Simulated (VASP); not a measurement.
# Al3Pd: single point with PBEsol

Crystal: Al3Pd.

```xyz
4
Lattice="3.7607 0.0000 0.0000 0.0000 3.7607 0.0000 0.0000 0.0000 3.7607" Properties=species:S:1:pos:R:3 pbc="T T T"
Pd    0.0000    0.0000    0.0000
Al    1.8804    1.8804    0.0000
Al    1.8804    0.0000    1.8804
Al    0.0000    1.8804    1.8804
```

- Program: VASP 6.6.1
- Task: single point
- Functional: PBEsol
- Potentials or basis: VASP PAW PBE potentials, release 64 (Pd, Al)
- Cutoff: 500 eV
- k mesh: 7 × 7 × 7
- Occupations: fermi-dirac, width 0.05 eV
- Spin: no spin polarisation

```json
{
 "Pressure": "20.1 GPa",
 "Band gap on the k mesh": "zero (an odd number of electrons rules out a gap without spin polarisation)"
}
```

Levels at points of the mesh, in eV from the Fermi level:
```tsv
k point	band 7	band 8	band 9	band 10	band 11	band 12
(0.00, 0.00, 0.00)	-2.68	-2.68	-2.68	-0.32	2.48	2.48
```

Run time: 14 s on 1 thread of Intel Xeon 8481C (shared host), peak memory 0.16 GiB.

Caveat: the cell stands under pressure; the PAW data sets were made with another functional, which shifts forces and pressure a little.
